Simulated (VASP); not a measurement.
# ZrSe2 in VASP: single point with PBE+D3(BJ)

Aim: the single point of ZrSe2 with PBE+D3(BJ).

Program: VASP 6.6.1. These are calculated values, not measurements. Logs are shortened: lines on timing, memory, paths and dates and some standing lists are left out, and cuts for length are marked.

## Step 1: The cell of the first run

The cell holds a slab with vacuum, 3 atoms: a = 3.824 Å, b = 3.824 Å, c = 24.540 Å, α = 90.00°, β = 90.00°, γ = 120.00°.

## Step 2: Single point, PBE+D3(BJ)

Input file INCAR:

```
ALGO     = Normal         # electronic algorithm
DIPOL    = 0.5 0.5 0.626
EDIFF    = 1E-6           # SCF threshold, eV
ENCUT    = 400            # plane-wave cutoff, eV
GGA      = PE             # functional
GGA_COMPAT= F            
IDIPOL   = 3            
ISIF     = 2              # what is computed and relaxed
ISMEAR   = 0              # smearing method
IVDW     = 12             # dispersion correction
LASPH    = T              # aspherical terms in the spheres
LCHARG   = F              # write CHGCAR
LDIPOL   = T            
LREAL    = F              # projectors in reciprocal space
LWAVE    = F              # write WAVECAR
NBANDS   = 19             # bands
NELM     = 120            # most SCF steps
NELMDL   = -8           
PREC     = Accurate       # precision mode
SIGMA    = 0.04           # smearing width, eV
```

Input file KPOINTS:

```
k-points
0
Gamma
  12 12 1
```

Input file POSCAR:

```
ZrSe2
1.0
    3.8238524724      0.0000000000      0.0000000000
   -1.9119262362      3.3115533814      0.0000000000
    0.0000000000      0.0000000000     24.5400000000
Se Zr
2 1
Direct
    0.0000000000      0.0000000000      0.5620499065
    0.3333333333      0.6666666667      0.6892587542
    0.6666666667      0.3333333333      0.6257086446
```

Potentials or basis: VASP PAW PBE potentials, release 64 (Se, Zr_sv).

Launch:

```console
cat potpaw_PBE.64/Se/POTCAR potpaw_PBE.64/Zr_sv/POTCAR > POTCAR
mpirun -np 1 vasp_std > vasp.out
```

OUTCAR:

```text
EDIFF = 1E-6
   ENCUT = 400
   GGA = PE
   ISIF = 2
   ISMEAR = 0
   IVDW = 12
   LASPH = T
   LREAL = F
   NELM = 120
   NELMDL = -8
   PREC = Accurate
 IVDW          = 12

 ion  position               nearest neighbor table
   1  0.000  0.000  0.562-   3 2.70   3 2.70   3 2.70
   2  0.333  0.667  0.689-   3 2.70   3 2.70   3 2.70
   3  0.667  0.333  0.626-   2 2.70   2 2.70   2 2.70   1 2.70   1 2.70   1 2.70

  LATTYP: Found a hexagonal cell.
 ALAT       =     3.8238524724
 C/A-ratio  =     6.4176116043

  Lattice vectors:

 A1 = (   3.8238524724,   0.0000000000,   0.0000000000)
 A2 = (  -1.9119262362,   3.3115533814,   0.0000000000)
 A3 = (   0.0000000000,   0.0000000000,  24.5400000000)

Analysis of symmetry for initial positions (statically):
=====================================================================
 Subroutine PRICEL returns:
 Original cell was already a primitive cell.

 Routine SETGRP: Setting up the symmetry group for a
 hexagonal supercell.

 Subroutine GETGRP returns: Found  6 space group operations
 (whereof  6 operations were pure point group operations)
 out of a pool of 24 trial point group operations.

The static configuration has the point symmetry C_3v.

Analysis of symmetry for dynamics (positions and initial velocities):
=====================================================================
 Subroutine PRICEL returns:
 Original cell was already a primitive cell.

 Routine SETGRP: Setting up the symmetry group for a
 hexagonal supercell.

 Subroutine GETGRP returns: Found  6 space group operations
 (whereof  6 operations were pure point group operations)
 out of a pool of 24 trial point group operations.

The dynamic configuration has the point symmetry C_3v.

 Subroutine INISYM returns: Found  6 space group operations
 (whereof  6 operations are pure point group operations),
 and found     1 'primitive' translations

----------------------------------------------------------------------------------------

                                     Primitive cell

  volume of cell :     310.7474

  direct lattice vectors                    reciprocal lattice vectors
     3.823852472  0.000000000  0.000000000     0.261516365  0.150986544  0.000000000
    -1.911926236  3.311553381  0.000000000     0.000000000  0.301973088  0.000000000
     0.000000000  0.000000000 24.540000000     0.000000000  0.000000000  0.040749796

  length of vectors
     3.823852472  3.823852472 24.540000000     0.301973088  0.301973088  0.040749796

  position of ions in fractional coordinates (direct lattice)
     0.000000000  0.000000000  0.562049907
     0.333333333  0.666666667  0.689258754
     0.666666667  0.333333333  0.625708645

  ion indices of the primitive-cell ions
   primitive index   ion index
                 1           1
                 2           2
                 3           3

----------------------------------------------------------------------------------------

 KPOINTS: k-points

Automatic generation of k-mesh.
 Grid dimensions read from file:
 generate k-points for:   12   12    1

 Generating k-lattice:

  Cartesian coordinates                     Fractional coordinates (reciprocal lattice)
     0.021793030  0.012582212  0.000000000     0.083333333  0.000000000  0.000000000
     0.000000000  0.025164424  0.000000000     0.000000000  0.083333333  0.000000000
     0.000000000  0.000000000  0.040749796     0.000000000  0.000000000  1.000000000

  Length of vectors
     0.025164424  0.025164424  0.040749796

  Shift w.r.t. Gamma in fractional coordinates (k-lattice)
     0.000000000  0.000000000  0.000000000

 Subroutine IBZKPT returns following result:
 ===========================================

 Found     19 irreducible k-points:

 Following reciprocal coordinates:
            Coordinates               Weight
  0.000000  0.000000  0.000000      1.000000
  0.083333  0.000000  0.000000      6.000000
  0.166667  0.000000  0.000000      6.000000
  0.250000  0.000000  0.000000      6.000000
  0.333333  0.000000  0.000000      6.000000
  0.416667  0.000000  0.000000      6.000000
[... 11 lines left out ...]
  0.333333  0.250000  0.000000     12.000000
  0.333333  0.333333  0.000000      2.000000
   k-points           NKPTS =     19   k-points in BZ     NKDIM =     19   number of bands    NBANDS=     19
   number of dos      NEDOS =    301   number of ions     NIONS =      3
   total plane-waves  NPLWV = 125440
   dimension x,y,z NGX =    28 NGY =   28 NGZ =  160
   dimension x,y,z NGXF=    56 NGYF=   56 NGZF=  320
   ions per type =               2   1
   NGX,Y,Z   is equivalent  to a cutoff of  12.17, 12.17, 10.84 a.u.
   NGXF,Y,Z  is equivalent  to a cutoff of  24.35, 24.35, 21.68 a.u.
 SYSTEM =  unknown system
   PREC   = accura    normal or accurate (medium, high low for compatibility)
   ISTART =      0    job   : 0-new  1-cont  2-samecut
   ICHARG =      2    charge: 1-file 2-atom 10-const
   ISPIN  =      1    spin polarized calculation?
   LNONCOLLINEAR =      F non collinear calculations
   LSORBIT =      F    spin-orbit coupling
   LASPH  =      T    aspherical Exc in radial PAW
   ENCUT  =  400.0 eV  29.40 Ry    5.42 a.u.   6.24  6.24 40.02*2*pi/ulx,y,z
   NELM   =    120;   NELMIN=  2; NELMDL= -8     # of ELM steps
   EDIFF  = 0.1E-05   stopping-criterion for ELM
   LREAL  =      F    real-space projection
   EDIFFG = 0.1E-04   stopping-criterion for IOM
   NSW    =      0    number of steps for IOM
   IBRION =     -1    ionic relax: 0-MD 1-quasi-New 2-CG
   NFREE  =      0    steps in history (QN), initial steepest desc. (CG)
   ISIF   =      2    stress and relaxation
   ISYM   =      2    0-nonsym 1-usesym 2-fastsym
   POTIM  = 0.5000    time-step for ionic-motion
   TEBEG  =    0.0;   TEEND  =   0.0 temperature during run
   PSTRESS=    0.0 pullay stress
   NELECT =      24.0000    total number of electrons
   NUPDOWN=      -1.0000    fix difference up-down
   EMIN   =  10.00;   EMAX   =-10.00  energy-range for DOS
   EFERMI =   0.00;   METHOD = LEGACY
   ISMEAR =     0;   SIGMA  =   0.04  broadening in eV -4-tet -1-fermi 0-gaus
   EFERMI_NEDOS =   21; number of points for ismear=-14 and -15
   IALGO  =     38    algorithm
   IMIX   =      4    mixing-type and parameters
     AMIX     =   0.40;   BMIX     =  1.00
     AMIX_MAG =   1.60;   BMIX_MAG =  1.00
  volume/ion in A,a.u.               =     103.58       699.01
  Fermi-wavevector in a.u.,A,eV,Ry     =   0.697177  1.317473  6.613181  0.486055
  Thomas-Fermi vector in A             =   1.780432
   LORBIT       =      0    0 simple, 1 ext, 2 COOP (PROOUT), +10 PAW based schemes
   GGA     = PE    functional components
   LHFCALC =     F    Hartree Fock is set to
   AEXX    =    0.0000 exact exchange contribution
   IVDW    =    12    specifies the selected vdW correction
   LEPSILON=     F    determine dielectric tensor
   LRPA    =     F    only Hartree local field effects (RPA)
 non-spin polarized calculation
 Gauss-broadening in eV      SIGMA  =   0.04
  energy-cutoff  :      400.00
  volume of cell :      310.75
 maximum number of plane-waves:      5669
 NGX is ok and might be reduce to    28
   NGX = 13   NGY = 13   NGZ = 81

 number of electron      23.9999999 magnetization

 dipolmoment           0.000000      0.000000     -0.000444 electrons x Angstroem

 Free energy of the ion-electron system (eV)
  ---------------------------------------------------
  ext. energy  EPLUGINS =         0.00000000
  ---------------------------------------------------
  free energy    TOTEN  =       -19.59055961 eV

  energy without entropy =      -19.59055961  energy(sigma->0) =      -19.59055961

 E-fermi :  -2.9719     XC(G=0):  -2.7825

 val. band max:       -3.2446301225   @ k =   0.0000   0.0000   0.0000
 cond. band min:      -2.6396863361   @ k =   0.5000   0.0000   0.0000
 fundamental gap:      0.6049437865
 Fermi energy:        -2.9718889149

 k-point     1 :       0.0000    0.0000    0.0000
  band No.  band energies     occupation
      1     -52.6837      2.00000
      2     -30.7167      2.00000
      3     -30.6140      2.00000
      4     -30.6140      2.00000
      5     -16.0838      2.00000
      6     -15.1880      2.00000
[... 11 lines left out ...]
     18       1.3236      0.00000
     19       2.0835      0.00000

 k-point     2 :       0.0833    0.0000    0.0000
  band No.  band energies     occupation
      1     -52.6830      2.00000
      2     -30.7141      2.00000
      3     -30.6253      2.00000
      4     -30.6164      2.00000
      5     -16.0250      2.00000
      6     -15.1877      2.00000
[... 11 lines left out ...]
     18       1.5644      0.00000
     19       2.2148      0.00000

 k-point     3 :       0.1667    0.0000    0.0000
  band No.  band energies     occupation
      1     -52.6810      2.00000
      2     -30.7071      2.00000
      3     -30.6560      2.00000
      4     -30.6230      2.00000
      5     -15.8608      2.00000
      6     -15.1860      2.00000
[... 11 lines left out ...]
     18       2.1260      0.00000
     19       2.5448      0.00000

 k-point     4 :       0.2500    0.0000    0.0000
  band No.  band energies     occupation
      1     -52.6784      2.00000
      2     -30.7015      2.00000
      3     -30.6936      2.00000
      4     -30.6321      2.00000
      5     -15.6306      2.00000
      6     -15.1771      2.00000
[... 297 lines left out ...]
     18       3.8776      0.00000
     19       3.9688      0.00000

 k-point    18 :       0.3333    0.2500    0.0000
  band No.  band energies     occupation
      1     -52.6720      2.00000
      2     -30.7491      2.00000
      3     -30.7004      2.00000
      4     -30.6739      2.00000
      5     -15.1329      2.00000
      6     -15.0427      2.00000
[... 11 lines left out ...]
     18       3.9651      0.00000
     19       4.1118      0.00000

 k-point    19 :       0.3333    0.3333    0.0000
  band No.  band energies     occupation
      1     -52.6717      2.00000
      2     -30.7282      2.00000
      3     -30.7280      2.00000
      4     -30.6727      2.00000
      5     -15.0730      2.00000
      6     -15.0652      2.00000
[... 11 lines left out ...]
     18       4.1632      0.00000
     19       4.6458      0.00000

------------------------ aborting loop because EDIFF is reached ----------------------------------------

 vacuum level on the upper side and lower side of the slab       (xc-potential included)        -0.022        -0.012

 Edisp (eV)   -0.79319

 E8    (eV) :    -0.3807

  FORCE on cell =-STRESS in cart. coord.  units (eV):
  Direction    XX          YY          ZZ          XY          YZ          ZX
  --------------------------------------------------------------------------------------
  -------------------------------------------------------------------------------------
  Total      -1.05330    -1.05330     0.06037     0.00000     0.00000    -0.00000
  in kB      -5.43070    -5.43070     0.31129     0.00000     0.00000    -0.00000
  external pressure =       -3.52 kB  Pullay stress =        0.00 kB

 VOLUME and BASIS-vectors are now :
 -----------------------------------------------------------------------------
  energy-cutoff  :      400.00
  volume of cell :      310.75
      direct lattice vectors                 reciprocal lattice vectors
     3.823852472  0.000000000  0.000000000     0.261516365  0.150986544  0.000000000
    -1.911926236  3.311553381  0.000000000     0.000000000  0.301973088  0.000000000
     0.000000000  0.000000000 24.540000000     0.000000000  0.000000000  0.040749796

 POSITION                                       TOTAL-FORCE (eV/Angst)
 -----------------------------------------------------------------------------------
      0.00000      0.00000     13.79270         0.000000      0.000000     -0.025351
     -0.00000      2.20770     16.91441        -0.000000      0.000000      0.042607
      1.91193      1.10385     15.35489        -0.000000     -0.000000     -0.017256
 -----------------------------------------------------------------------------------
    total drift:                               -0.000000      0.000000     -0.000198

  FREE ENERGIE OF THE ION-ELECTRON SYSTEM (eV)
  ---------------------------------------------------
  free  energy   TOTEN  =       -20.3837516605 eV

  energy  without entropy=      -20.3837516605  energy(sigma->0) =      -20.38375166

 vacuum level on the upper side and lower side of the slab         2.354         2.361
```

Wall time 2.2 min (1 thread of Intel Xeon 8481C, shared host); peak memory 0.37 GiB.

Results:

```
Free energy                : -20.3838 eV
Largest force              : 0.043 eV/Å
Band gap on the k mesh     : 0.60 eV (least direct gap 1.15 eV)
Dispersion energy per atom : -0.264 eV
```

Forces on the atoms (eV/Å):
```
Se   0.000  0.000 -0.025
Se   0.000  0.000  0.043
Zr   0.000  0.000 -0.017
```

Levels at points of the mesh, in eV from the valence-band top:
| k point | band 8 | band 9 | band 10 | band 11 | band 12 | band 13 | band 14 | band 15 | band 16 | band 17 |
| --- | --- | --- | --- | --- | --- | --- | --- | --- | --- | --- |
| (0.00, 0.00, 0.00) | -2.51 | -2.51 | -1.01 | 0.00 | 0.00 | 1.15 | 1.15 | 1.82 | 4.55 | 4.57 |
| (0.50, 0.00, 0.00) | -3.04 | -2.41 | -2.40 | -1.40 | -1.05 | 0.60 | 2.56 | 2.89 | 4.80 | 5.29 |

Caveat: semilocal functionals underestimate gaps, and a narrow one can read as zero.
